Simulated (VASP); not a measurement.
Wanted: the native input for a VASP 6.6.1 run.

```yaml
Task: single point
Functional: PBEsol
Potentials_or_basis: VASP PAW PBE potentials, release 64 (Te)
Cutoff: 520 eV
k_mesh: 13 × 13 × 13
Occupations: fermi-dirac, width 0.05 eV
Spin: no spin polarisation
Dipole_correction: no
Further_INCAR_settings: ALGO = Normal; EDIFF = 1e-07; NBANDS = 13
```

The structure of Te lies in POSCAR:

```
Te
1.0
    0.0000000000      3.1631910576      3.1631910576
    3.1631910576      0.0000000000      3.1631910576
    3.1631910576      3.1631910576      0.0000000000
Te
2
Direct
    0.0000000000      0.0000000000      0.0000000000
    0.2500000000      0.2500000000      0.2500000000
```

This isn't the form of Te at room conditions, which is trigonal, of chains.

These files were run (other wordings do the same):

INCAR

```
ALGO     = Normal         # electronic algorithm
EDIFF    = 1E-7           # SCF threshold, eV
ENCUT    = 520            # plane-wave cutoff, eV
GGA      = PS             # functional
ISIF     = 2              # what is computed and relaxed
ISMEAR   = -1             # smearing method
LASPH    = True           # aspherical terms in the spheres
LCHARG   = False          # write CHGCAR
LREAL    = False          # projectors in reciprocal space
LWAVE    = False          # write WAVECAR
NBANDS   = 13             # bands
NELM     = 100            # most SCF steps
PREC     = Accurate       # precision mode
SIGMA    = 0.05           # smearing width, eV
```

KPOINTS

```
k-points
0
Gamma
  13 13 13
```

Potentials or basis: VASP PAW PBE potentials, release 64 (Te).

The run is started by

```console
$ cat potpaw_PBE.64/Te/POTCAR > POTCAR
$ mpirun -np 1 vasp_std > vasp.out
```

It gave:

```json
{
  "Pressure": "20.3 GPa",
  "Band gap on the k mesh": "zero (bands 6 and 7 overlap by 1.99 eV)"
}
```

Caveat: the cell stands under pressure; the PAW data sets were made with another functional, which shifts forces and pressure a little; spin-orbit coupling is left out, which moves the levels of the heavy elements.

Wall time 37 s on 1 thread of AMD EPYC 9R45 96-Core Processor (Zen 5), with other jobs on the host, peak memory 0.2 GiB.
